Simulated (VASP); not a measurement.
Input of a VASP 6.6.1 run:

File POSCAR:

```
Ti
1.0
    2.9315130291      0.0000000000      0.0000000000
   -1.4657565146      2.5387647547      0.0000000000
    0.0000000000      0.0000000000      4.6506715184
Ti
2
Direct
    0.3333333333      0.6666666667      0.2500000000
    0.6666666667      0.3333333333      0.7500000000
```

INCAR.step1

```
SYSTEM = Ti
PREC     = Accurate       ! precision mode
ENCUT    = 520            ! plane-wave cutoff, eV
ISMEAR   = 1              ! smearing method
SIGMA    = 0.1            ! smearing width, eV
LREAL    = .FALSE.        ! projectors in reciprocal space
LASPH    = .TRUE.         ! aspherical terms in the spheres
NELM     = 60             ! most SCF steps
NBANDS   = 19             ! bands
GGA      = PE             ! functional
ALGO     = Normal         ! electronic algorithm
EDIFF    = 1E-4           ! SCF threshold, eV
LWAVE    = .TRUE.         ! write WAVECAR
LCHARG   = .FALSE.        ! write CHGCAR
```

INCAR.step2

```
SYSTEM = Ti
PREC     = Accurate       ! precision mode
ENCUT    = 520            ! plane-wave cutoff, eV
EDIFF    = 1E-6           ! SCF threshold, eV
ISMEAR   = 1              ! smearing method
SIGMA    = 0.1            ! smearing width, eV
LREAL    = .FALSE.        ! projectors in reciprocal space
LASPH    = .TRUE.         ! aspherical terms in the spheres
NELM     = 60             ! most SCF steps
ALGO     = Normal         ! electronic algorithm
ISIF     = 2              ! what is computed and relaxed
LWAVE    = .FALSE.        ! write WAVECAR
LCHARG   = .TRUE.         ! write CHGCAR
METAGGA  = R2SCAN         ! meta-GGA
LMIXTAU  = .TRUE.       
LELF     = .TRUE.         ! ELF
LVHAR    = .TRUE.       
NBANDS   = 19             ! bands
ISTART   = 1
```

KPOINTS

```
regular mesh
0
G
  17 17 9
  0 0 0
```

Potentials or basis: VASP PAW PBE potentials, release 64 (Ti_sv).

Launch:

```sh
$ cat potpaw_PBE.64/Ti_sv/POTCAR > POTCAR
$ cp INCAR.step1 INCAR
$ mpirun -np 1 vasp_std > vasp.out
$ cp INCAR.step2 INCAR
$ mpirun -np 1 vasp_std > vasp.out
```

Problem. Predict the band gap on the k mesh.

Solution. Zero (bands 12 and 13 overlap by 1.29 eV).

Problem. Predict the pressure.

Solution. 0.4 GPa.

Stress tensor (GPa, compression positive):
```
0.51 0.00 0.00
0.00 0.51 0.00
0.00 0.00 0.07
```

Caveat: the PAW data sets were made with another functional, which shifts forces and pressure a little.

Cost: the r2SCAN single point behind this (2 atoms in its input) took 3.6 min on one MPI rank of Intel Xeon Platinum 8488C (Sapphire Rapids). The host was shared with other jobs, which can slow a run.
